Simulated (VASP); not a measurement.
# Te2Se (R-3m) in VASP: single point with PBE

Aim: the single point of Te2Se with PBE.

Program: VASP 6.6.1. These are calculated values, not measurements. Logs are shortened: lines on timing, memory, paths and dates and some standing lists are left out, and cuts for length are marked.

## Step 1: The cell of the first run

Symmetry: R-3m, No. 166, trigonal system. The conventional cell has a = 4.016 Å, b = 4.016 Å, c = 18.321 Å, α = 90.00°, β = 90.00°, γ = 120.00°. Te (site symmetry 3m) has 4 Se at 3.04 to 4.14 Å and 9 Te at 3.17 to 4.02 Å within 4.2 Å. Se (site symmetry -3m) has 8 Te at 3.04 to 4.14 Å and 6 Se at 4.02 Å within 4.2 Å.

## Step 2: Single point, PBE

Input file INCAR:

```
SYSTEM = Te2Se
  PREC = Accurate
  ENCUT = 500
  EDIFF = 1E-6
  ISMEAR = 0
  SIGMA = 0.1
  LREAL = .False.
  LASPH = .True.
  NELM = 120
  ALGO = Normal
  ISIF = 2
  LWAVE = .False.
  LCHARG = .False.
  GGA = PE
  NBANDS = 16
  GGA_COMPAT = .False.
```

Input file KPOINTS:

```
Automatic mesh
0
Gamma
  6 6 6
  0 0 0
```

Input file POSCAR:

```
Te2Se
1.0
    2.0080053865      1.1593224504      6.1070439119
   -2.0080053865      1.1593224504      6.1070439119
    0.0000000000     -2.3186449008      6.1070439119
Te Se
2 1
Direct
    0.7743037752      0.7743037752      0.7743037752
    0.2256962248      0.2256962248      0.2256962248
    0.0000000000      0.0000000000      0.0000000000
```

Potentials or basis: VASP PAW PBE potentials, release 64 (Te, Se).

Run with:

```
$ cat potpaw_PBE.64/Te/POTCAR potpaw_PBE.64/Se/POTCAR > POTCAR
$ mpirun -np 1 vasp_std > vasp.out
```

OUTCAR:

```text
SYSTEM = Te2Se
   PREC = Accurate
   ENCUT = 500
   EDIFF = 1E-6
   ISMEAR = 0
   LREAL = .False.
   LASPH = .True.
   NELM = 120
   ISIF = 2
   GGA = PE

 ion  position               nearest neighbor table
   1  0.774  0.774  0.774-   3 3.04   3 3.04   3 3.04   2 3.17   2 3.17   2 3.17
   2  0.226  0.226  0.226-   3 3.04   3 3.04   3 3.04   1 3.17   1 3.17   1 3.17
   3  0.000  0.000  0.000-   1 3.04   2 3.04   1 3.04   1 3.04   2 3.04   2 3.04

  LATTYP: Found a trigonal (rhomboedric) cell.
 ALAT       =     6.5323885002
 COS(alpha) =     0.8110200493

  Lattice vectors:

 A1 = (   2.0080053865,   1.1593224504,   6.1070439119)
 A2 = (  -2.0080053865,   1.1593224504,   6.1070439119)
 A3 = (   0.0000000000,  -2.3186449008,   6.1070439119)

Analysis of symmetry for initial positions (statically):
=====================================================================
 Subroutine PRICEL returns:
 Original cell was already a primitive cell.

 Routine SETGRP: Setting up the symmetry group for a
 trigonal (rhombohedral) supercell.

 Subroutine GETGRP returns: Found 12 space group operations
 (whereof 12 operations were pure point group operations)
 out of a pool of 12 trial point group operations.

The static configuration has the point symmetry D_3d.

Analysis of symmetry for dynamics (positions and initial velocities):
=====================================================================
 Subroutine PRICEL returns:
 Original cell was already a primitive cell.

 Routine SETGRP: Setting up the symmetry group for a
 trigonal (rhombohedral) supercell.

 Subroutine GETGRP returns: Found 12 space group operations
 (whereof 12 operations were pure point group operations)
 out of a pool of 12 trial point group operations.

The dynamic configuration has the point symmetry D_3d.

 Subroutine INISYM returns: Found 12 space group operations
 (whereof 12 operations are pure point group operations),
 and found     1 'primitive' translations

----------------------------------------------------------------------------------------

                                     Primitive cell

  volume of cell :      85.3005

  direct lattice vectors                    reciprocal lattice vectors
     2.008005386  1.159322450  6.107043912     0.249003316  0.143762132  0.054581781
    -2.008005386  1.159322450  6.107043912    -0.249003316  0.143762132  0.054581781
     0.000000000 -2.318644901  6.107043912     0.000000000 -0.287524263  0.054581781

  length of vectors
     6.532388500  6.532388500  6.532388500     0.292659141  0.292659141  0.292659141

  position of ions in fractional coordinates (direct lattice)
     0.774303775  0.774303775  0.774303775
     0.225696225  0.225696225  0.225696225
     0.000000000  0.000000000  0.000000000

  ion indices of the primitive-cell ions
   primitive index   ion index
                 1           1
                 2           2
                 3           3

----------------------------------------------------------------------------------------

 KPOINTS: Automatic mesh

Automatic generation of k-mesh.
 Grid dimensions read from file:
 generate k-points for:    6    6    6

 Generating k-lattice:

  Cartesian coordinates                     Fractional coordinates (reciprocal lattice)
     0.041500553  0.023960355  0.009096963     0.166666667  0.000000000  0.000000000
    -0.041500553  0.023960355  0.009096963     0.000000000  0.166666667  0.000000000
     0.000000000 -0.047920711  0.009096963     0.000000000  0.000000000  0.166666667

  Length of vectors
     0.048776523  0.048776523  0.048776523

  Shift w.r.t. Gamma in fractional coordinates (k-lattice)
     0.000000000  0.000000000  0.000000000

 Subroutine IBZKPT returns following result:
 ===========================================

 Found     32 irreducible k-points:

 Following reciprocal coordinates:
            Coordinates               Weight
  0.000000  0.000000  0.000000      1.000000
  0.166667  0.000000 -0.000000      6.000000
  0.333333  0.000000  0.000000      6.000000
  0.500000  0.000000 -0.000000      3.000000
  0.166667  0.166667 -0.000000      6.000000
  0.333333  0.166667 -0.000000     12.000000
[... 16 lines left out ...]
  0.500000  0.500000  0.166667      6.000000
 -0.333333  0.500000  0.166667     12.000000
 [... further k-points ...]
   k-points           NKPTS =     32   k-points in BZ     NKDIM =     32   number of bands    NBANDS=     16
   number of dos      NEDOS =    301   number of ions     NIONS =      3
   total plane-waves  NPLWV = 110592
   dimension x,y,z NGX =    48 NGY =   48 NGZ =   48
   dimension x,y,z NGXF=    96 NGYF=   96 NGZF=   96
   ions per type =               2   1
   NGX,Y,Z   is equivalent  to a cutoff of  12.22, 12.22, 12.22 a.u.
   NGXF,Y,Z  is equivalent  to a cutoff of  24.43, 24.43, 24.43 a.u.
 SYSTEM =  Te2Se
   PREC   = accura    normal or accurate (medium, high low for compatibility)
   ISTART =      0    job   : 0-new  1-cont  2-samecut
   ICHARG =      2    charge: 1-file 2-atom 10-const
   ISPIN  =      1    spin polarized calculation?
   LNONCOLLINEAR =      F non collinear calculations
   LSORBIT =      F    spin-orbit coupling
   LASPH  =      T    aspherical Exc in radial PAW
   ENCUT  =  500.0 eV  36.75 Ry    6.06 a.u.  11.91 11.91 11.91*2*pi/ulx,y,z
   NELM   =    120;   NELMIN=  2; NELMDL= -5     # of ELM steps
   EDIFF  = 0.1E-05   stopping-criterion for ELM
   LREAL  =      F    real-space projection
   EDIFFG = 0.1E-04   stopping-criterion for IOM
   NSW    =      0    number of steps for IOM
   IBRION =     -1    ionic relax: 0-MD 1-quasi-New 2-CG
   NFREE  =      0    steps in history (QN), initial steepest desc. (CG)
   ISIF   =      2    stress and relaxation
   ISYM   =      2    0-nonsym 1-usesym 2-fastsym
   POTIM  = 0.5000    time-step for ionic-motion
   TEBEG  =    0.0;   TEEND  =   0.0 temperature during run
   PSTRESS=    0.0 pullay stress
   NELECT =      18.0000    total number of electrons
   NUPDOWN=      -1.0000    fix difference up-down
   EMIN   =  10.00;   EMAX   =-10.00  energy-range for DOS
   EFERMI =   0.00;   METHOD = LEGACY
   ISMEAR =     0;   SIGMA  =   0.10  broadening in eV -4-tet -1-fermi 0-gaus
   EFERMI_NEDOS =   21; number of points for ismear=-14 and -15
   IALGO  =     38    algorithm
   IMIX   =      4    mixing-type and parameters
     AMIX     =   0.40;   BMIX     =  1.00
     AMIX_MAG =   1.60;   BMIX_MAG =  1.00
  volume/ion in A,a.u.               =      28.43       191.88
  Fermi-wavevector in a.u.,A,eV,Ry     =   0.974650  1.841821 12.924745  0.949942
  Thomas-Fermi vector in A             =   2.105126
   LORBIT       =      0    0 simple, 1 ext, 2 COOP (PROOUT), +10 PAW based schemes
   GGA     = PE    functional components
   LHFCALC =     F    Hartree Fock is set to
   AEXX    =    0.0000 exact exchange contribution
   IVDW    =     0    specifies the selected vdW correction
   LEPSILON=     F    determine dielectric tensor
   LRPA    =     F    only Hartree local field effects (RPA)
 non-spin polarized calculation
 Gauss-broadening in eV      SIGMA  =   0.10
  energy-cutoff  :      500.00
  volume of cell :       85.30
 maximum number of plane-waves:      2200
   NGX = 23   NGY = 23   NGZ = 23

 number of electron      18.0000001 magnetization

 Free energy of the ion-electron system (eV)
  ---------------------------------------------------
  ext. energy  EPLUGINS =         0.00000000
  ---------------------------------------------------
  free energy    TOTEN  =        -9.29003503 eV

  energy without entropy =       -9.27964385  energy(sigma->0) =       -9.28483944

 E-fermi :   6.1859     XC(G=0):  -9.6296

 val. band max:        6.1632177969   @ k =  -0.1667   0.5000   0.1667
 cond. band min:       6.1944075189   @ k =  -0.3333   0.5000   0.3333
 fundamental gap:      0.0311897220
 Fermi energy:         6.1859328228

 k-point     1 :       0.0000    0.0000    0.0000
  band No.  band energies     occupation
      1      -8.3039      2.00000
      2      -5.2795      2.00000
      3      -4.4464      2.00000
      4       3.6993      2.00000
      5       4.0055      2.00000
      6       4.3183      2.00000
[... 8 lines left out ...]
     15      12.5529      0.00000
     16      12.6060      0.00000

 k-point     2 :       0.1667    0.0000   -0.0000
  band No.  band energies     occupation
      1      -8.0584      2.00000
      2      -5.2796      2.00000
      3      -4.2708      2.00000
      4       2.0958      2.00000
      5       2.6507      2.00000
      6       3.9192      2.00000
[... 8 lines left out ...]
     15      12.6930      0.00000
     16      13.4745      0.00000

 k-point     3 :       0.3333    0.0000    0.0000
  band No.  band energies     occupation
      1      -7.4258      2.00000
      2      -5.1652      2.00000
      3      -4.2879      2.00000
      4       0.9090      2.00000
      5       1.5768      2.00000
      6       3.4101      2.00000
[... 8 lines left out ...]
     15      14.2414      0.00000
     16      14.5328      0.00000

 k-point     4 :       0.5000    0.0000   -0.0000
  band No.  band energies     occupation
      1      -6.9629      2.00000
      2      -4.9667      2.00000
      3      -4.6997      2.00000
      4       0.4756      2.00000
      5       2.1382      2.00000
      6       2.4850      2.00000
[... 8 lines left out ...]
     15      14.5401      0.00000
     16      15.5588      0.00000
[... 324 lines left out ...]
 k-point    22 :      -0.1667    0.3333    0.1667
  band No.  band energies     occupation
      1      -6.9643      2.00000
      2      -5.2063      2.00000
      3      -4.3608      2.00000
      4       0.6392      2.00000
      5       1.2414      2.00000
      6       1.9925      2.00000
[... 8 lines left out ...]
     15      14.3335      0.00000
     16      14.9769      0.00000

 k-point    23 :       0.5000    0.5000    0.1667
  band No.  band energies     occupation
      1      -7.1817      2.00000
      2      -5.8988      2.00000
      3      -3.8643      2.00000
      4       1.2770      2.00000
      5       2.2559      2.00000
      6       2.7563      2.00000
[... 8 lines left out ...]
     15      13.8028      0.00000
     16      14.6701      0.00000

 k-point    24 :      -0.3333    0.5000    0.1667
  band No.  band energies     occupation
      1      -6.8313      2.00000
      2      -5.4590      2.00000
      3      -4.3951      2.00000
      4       0.8304      2.00000
      5       1.5536      2.00000
      6       2.6945      2.00000
[... 8 lines left out ...]
     15      13.4677      0.00000
     16      14.8687      0.00000

 [... further k-points ...]

------------------------ aborting loop because EDIFF is reached ----------------------------------------

  FORCE on cell =-STRESS in cart. coord.  units (eV):
  Direction    XX          YY          ZZ          XY          YZ          ZX
  --------------------------------------------------------------------------------------
  -------------------------------------------------------------------------------------
  Total        0.0203309      0.0203309     -0.0935673      0.0000000      0.0000000     -0.0000000
  in kB        0.3818711      0.3818711     -1.7574515      0.0000000      0.0000000     -0.0000000
  external PRESSURE =      -0.3312364 kB  Pullay stress =       0.0000000 kB

 VOLUME and BASIS-vectors are now :
 -----------------------------------------------------------------------------
  energy-cutoff  :      500.00
  volume of cell :       85.30
      direct lattice vectors                 reciprocal lattice vectors
     2.008005386  1.159322450  6.107043912     0.249003316  0.143762132  0.054581781
    -2.008005386  1.159322450  6.107043912    -0.249003316  0.143762132  0.054581781
     0.000000000 -2.318644901  6.107043912     0.000000000 -0.287524263  0.054581781

 POSITION                                       TOTAL-FORCE (eV/Angst)
 -----------------------------------------------------------------------------------
      0.00000      0.00000     14.18612         0.000000      0.000000      0.004261
      0.00000      0.00000      4.13501         0.000000     -0.000000     -0.004261
      0.00000      0.00000      0.00000        -0.000000      0.000000     -0.000000
 -----------------------------------------------------------------------------------
    total drift:                                0.000000      0.000000      0.000000

  FREE ENERGIE OF THE ION-ELECTRON SYSTEM (eV)
  ---------------------------------------------------
  free  energy   TOTEN  =        -9.2900350339 eV

  energy  without entropy=       -9.2796438509  energy(sigma->0) =       -9.28483944
```

Wall time 90 s (1 thread of Intel Xeon (Emerald Rapids), shared host); peak memory 0.33 GiB.

What came out:

```
Free energy            : -9.2900 eV
Pressure               : 0.0 GPa
Largest force          : 0.004 eV/Å
Band gap on the k mesh : zero (bands 9 and 10 overlap by 0.86 eV)
```

Forces in eV/Å, atoms in the order of the input:
```
Te   0.000  0.000  0.004
Te   0.000  0.000 -0.004
Se   0.000  0.000  0.000
```

Caveat: spin-orbit coupling is left out, which moves the levels of the heavy elements.

The gap in the log of VASP goes by the Fermi energy; the results here count the filled bands.